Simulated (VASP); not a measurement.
Crystal: As.

```
As
1.0
     2.98259    0.00000    0.00000
    -1.49130    2.58300    0.00000
     0.00000    0.00000    5.00492
As
2
Direct
  0.33333 0.66667 0.25000
  0.66667 0.33333 0.75000
```

This isn't the form of As at room conditions, which is rhombohedral.

Base run:

```yaml
Program: VASP 6.6.1
Functional: LDA
Potentials_or_basis: VASP PAW LDA potentials, release 64 (As)
Cutoff: 500 eV
k_mesh: 15 × 15 × 8
Occupations: fermi-dirac, width 0.08 eV
Spin: no spin polarisation
```

Its results: band gap on the k mesh zero (bands 5 and 6 overlap by 8.62 eV); pressure -5.1 GPa.

**Question.** The run is repeated on the same cell with these changes: functional from LDA to r2SCAN; potentials or basis from VASP PAW LDA potentials, release 64 (As) to VASP PAW PBE potentials, release 64 (As); cutoff from 500 eV to 550 eV. What comes out?

**Answer.** Band gap on the k mesh zero (bands 5 and 6 overlap by 9.12 eV); pressure -1.2 GPa.

Caveats: the cell stands under tension (at least some runs); the PAW data sets were made with another functional, which shifts forces and pressure a little (at least some runs).

Wall time of the runs with 2 atoms in the input: LDA single point, 34 s; r2SCAN single point, 2.8 min. They ran on one MPI rank of Intel Xeon 8481C. Launch command: `mpirun -np 1 vasp_std > vasp.out`. This isn't a like-for-like benchmark. The hosts were shared with other jobs.
